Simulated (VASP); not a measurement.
Input of a VASP 6.6.1 run:

File INCAR:

```
PREC = Accurate ; ENCUT = 400
EDIFF = 1E-6 ; ISMEAR = 0
SIGMA = 0.05 ; LREAL = False
LASPH = True ; NELM = 120
ALGO = Normal ; ISIF = 2
LWAVE = False ; LCHARG = False
LDIPOL = True ; IDIPOL = 3
DIPOL = 0.5 0.5 0.362 ; GGA = PE
IVDW = 12 ; NBANDS = 26
GGA_COMPAT = False ; NELMDL = -8
```

The input KPOINTS:

```
Automatic mesh
0
Gamma
  9 9 1
```

POSCAR

```
GaAs
1.0
    4.0241507803      0.0000000000      0.0000000000
   -2.0120753902      3.4850168044      0.0000000000
    0.0000000000      0.0000000000     18.6752061101
Ga As
2 2
Direct
    0.3333333333      0.6666666667      0.2724255371
    0.5000000000      1.0000000000      0.4827366326
    0.6666666667      0.3333333333      0.2409611960
    0.8333333333      0.6666666667      0.4512722915
```

Potentials or basis: VASP PAW PBE potentials, release 64 (Ga_d, As).

Command:

```sh
$ cat potpaw_PBE.64/Ga_d/POTCAR potpaw_PBE.64/As/POTCAR > POTCAR
$ mpirun -np 1 vasp_std > vasp.out
```

**Question.** What does it give for the band gap on the k mesh?

**Answer.** 0.56 eV (least direct gap 0.74 eV).

**Question.** What does it give for the dispersion energy per atom?

**Answer.** -0.192 eV.

**Question.** Estimate the largest force.

**Answer.** 0.172 eV/Å.

Forces on the atoms (eV/Å):
```
Ga   0.000  0.047  0.096
Ga   0.000 -0.032  0.072
As   0.000 -0.146 -0.092
As   0.000  0.131 -0.076
```

Caveat: the cell differs from its parent crystal (layers slid over each other); semilocal functionals underestimate gaps, and a narrow one can read as zero.

Cost: the PBE+D3(BJ) single point behind this (4 atoms in its input) took 3.2 min of wall time on one MPI rank of Intel Xeon 8481C. The host was shared with other jobs, which can slow a run.
